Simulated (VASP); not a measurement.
Wanted: the native input for a VASP 6.6.1 run.

| Property | Result |
| --- | --- |
| Task | single point |
| Functional | PBEsol |
| Potentials or basis | VASP PAW PBE potentials, release 64 (Se, W_sv) |
| Cutoff | 400 eV |
| k mesh | 12 × 12 × 1 |
| Occupations | gaussian, width 0.04 eV |
| Spin | no spin polarisation |
| Dipole correction | yes |
| Further INCAR settings | ALGO = Normal; EDIFF = 1e-06; NBANDS = 20; NELMDL = -8 |

The structure of WSe2 lies in POSCAR:

```
WSe2
1.0
    3.2751291549      0.0000000000      0.0000000000
   -1.6375645775      2.8363450489      0.0000000000
    0.0000000000      0.0000000000     26.1400000000
Se W
2 1
Direct
    0.6666666667      0.3333333333      0.2934742657
    0.6666666667      0.3333333333      0.4214603821
    0.3333333333      0.6666666667      0.3574882145
```

These files were run (other wordings do the same):

INCAR

```
  PREC = Accurate
  ENCUT = 400
  EDIFF = 1E-6
  ISMEAR = 0
  SIGMA = 0.04
  LREAL = F
  LASPH = T
  NELM = 120
  ALGO = Normal
  ISIF = 2
  LWAVE = F
  LCHARG = F
  LDIPOL = T
  IDIPOL = 3
  DIPOL = 0.5 0.5 0.357
  GGA = PS
  NBANDS = 20
  GGA_COMPAT = F
  NELMDL = -8
```

KPOINTS

```
regular mesh
0
Gamma
  12 12 1
```

Potentials or basis: VASP PAW PBE potentials, release 64 (Se, W_sv).

Command:

```bash
$ cat potpaw_PBE.64/Se/POTCAR potpaw_PBE.64/W_sv/POTCAR > POTCAR
$ mpirun -np 1 vasp_std > vasp.out
```

It gave:

| Property | Result |
| --- | --- |
| Largest force | 0.035 eV/Å |
| Band gap on the k mesh | 1.67 eV |

Caveat: the PAW data sets were made with another functional, which shifts forces and pressure a little; spin-orbit coupling is left out, which moves the levels of the heavy elements.

Wall time 80 s on 1 thread of Intel Xeon 8481C, on a shared host, peak memory 0.33 GiB.
